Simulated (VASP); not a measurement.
# TeAs2: single point with PBE

TeAs2:

```
Te As
1.0
    -3.53843    3.61132    2.92048
     3.60296   -3.63373    3.02563
     3.48399    3.57929   -2.94758
Te As
2 4
Direct
  0.75349 0.24899 0.50059
  0.99626 0.00879 0.00051
  0.37670 0.62122 0.25295
  0.35678 0.11904 0.74383
  0.37300 0.62734 0.76338
  0.87002 0.62887 0.24902
```

```
Program                : VASP 6.6.1
Task                   : single point
Functional             : PBE
Potentials or basis    : VASP PAW PBE potentials, release 64 (Te, As)
Cutoff                 : 520 eV
k mesh                 : 2 × 2 × 2
Occupations            : gaussian, width 0.1 eV
Spin                   : no spin polarisation
Dipole correction      : no
Further INCAR settings : ALGO = Normal; EDIFF = 1e-06; NBANDS = 25
```

```
Pressure               : -1.5 GPa
Largest force          : 1.374 eV/Å
Band gap on the k mesh : zero (band 16 reaches 5.56 eV, above the bottom of band 17 at 5.18 eV)
```

Forces in eV/Å, atoms in the order of the input:
```
Te  -0.027 -0.110  0.198
Te   0.093  0.090 -0.150
As  -0.855  0.004  1.076
As  -0.574 -0.533 -0.622
As   0.509  0.482 -0.622
As   0.854  0.068  0.119
```

Stress tensor (GPa, compression positive):
```
-0.98  0.28  0.34
 0.28 -0.05  0.26
 0.34  0.26 -3.54
```

Levels at points of the mesh, in eV from the Fermi level:
| k point | band 12 | band 13 | band 14 | band 15 | band 16 | band 17 | band 18 | band 19 | band 20 | band 21 |
| --- | --- | --- | --- | --- | --- | --- | --- | --- | --- | --- |
| (0.00, 0.00, 0.00) | -2.72 | -2.69 | -1.94 | -1.75 | -0.60 | 1.72 | 2.99 | 3.15 | 3.93 | 4.27 |
| (0.50, 0.00, 0.00) | -1.74 | -1.34 | -0.58 | -0.29 | 0.04 | 0.12 | 0.13 | 1.44 | 1.72 | 2.78 |
| (0.00, 0.50, 0.00) | -1.84 | -1.46 | -0.68 | -0.32 | -0.06 | 0.01 | 0.15 | 1.24 | 1.66 | 2.94 |
| (0.50, 0.50, 0.00) | -2.00 | -0.97 | -0.93 | -0.87 | -0.79 | -0.17 | 0.00 | 2.01 | 2.11 | 3.46 |
| (0.00, 0.00, 0.50) | -1.84 | -0.99 | -0.93 | -0.85 | -0.57 | -0.12 | 0.05 | 1.97 | 2.14 | 3.48 |
| (0.50, 0.00, 0.50) | -1.60 | -1.54 | -0.75 | -0.21 | -0.09 | 0.12 | 0.25 | 1.58 | 1.76 | 2.82 |
| (0.00, 0.50, 0.50) | -1.83 | -1.52 | -0.67 | -0.18 | -0.02 | 0.08 | 0.25 | 1.43 | 1.72 | 2.92 |
| (0.50, 0.50, 0.50) | -2.58 | -0.55 | -0.45 | 0.19 | 0.22 | 0.46 | 0.53 | 0.86 | 0.98 | 2.61 |

Wall time 42 s on 1 thread of Intel(R) Xeon(R) Platinum 8559C (Emerald Rapids), with other jobs on the host, peak memory 0.3 GiB.

Caveat: the k points lie up to 0.69 Å⁻¹ apart; spin-orbit coupling is left out, which moves the levels of the heavy elements; forces of over 1 eV/Å act on the atoms, so gaps and moduli don't describe the material at rest.
